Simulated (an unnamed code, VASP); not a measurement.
## Two plane-wave programs on Be2Sb

```
CELL_PARAMETERS angstrom
4.38805 0.00000 0.00000
0.00000 5.35558 0.00000
0.00000 0.00000 3.34332
ATOMIC_POSITIONS crystal
Be 0.20040 0.37870 0.00000
Be 0.79960 0.62130 0.00000
Be 0.70040 0.12130 0.50000
Be 0.29960 0.87870 0.50000
Sb 0.00000 0.00000 0.00000
Sb 0.50000 0.50000 0.50000
```

Alike in both runs: task relaxation of cell and atoms; functional PBE; k mesh 4 × 4 × 6; occupations gaussian, width 0.1 eV; no spin polarisation.

```csv
,VASP,unnamed code
version,VASP 6.6.1,unnamed code
potentials or method,"VASP PAW PBE potentials, release 64 (Be, Sb), cutoff 600 eV","scalar-relativistic, plane waves, PAW"
valence electrons in the cell,18,38
```

The unnamed code gave:

- gap on the k mesh at the Fermi level, each at its own relaxed structure (eV): none
- relaxed volume (Å³/atom): 16.49
- relaxed cell length with the largest relative difference (Å): 4.747

**Question.** What did VASP give for the same quantities?

**Answer.** gap on the k mesh at the Fermi level, each at its own relaxed structure (eV): none; relaxed volume (Å³/atom): 16.61; relaxed cell length with the largest relative difference (Å): 4.786.

A gap of «none» marks a metal or a gap that the smearing closes. VASP's potentials hold 18 valence electrons a cell and the unnamed code's 38, so a difference there can come from the potentials and not from the codes.

Neither program's run includes spin-orbit coupling. Noted on VASP's run: the volume moved by over 15 %.

Time and hardware:

|  | VASP | unnamed code |
| --- | --- | --- |
| wall time | not given | 181 s |
| run on | 1 core | 1 thread |
| processor | AMD EPYC 7R43 (Zen 3) | Intel Xeon Platinum 8259CL (Skylake/Cascade Lake) |
| launch command | `mpirun -np 1 vasp_std > vasp.out` | `dft run input.yaml --threads 1 --pin off --max-ram 2560MiB --backend cpu --events-out ev --progress --plain --runs-dir out` |

Each run was timed once on a shared host, so it is rough. The unnamed code's time covers its whole relaxation, of 21 steps. The unnamed code was a development build. These times show the scale of the cost.
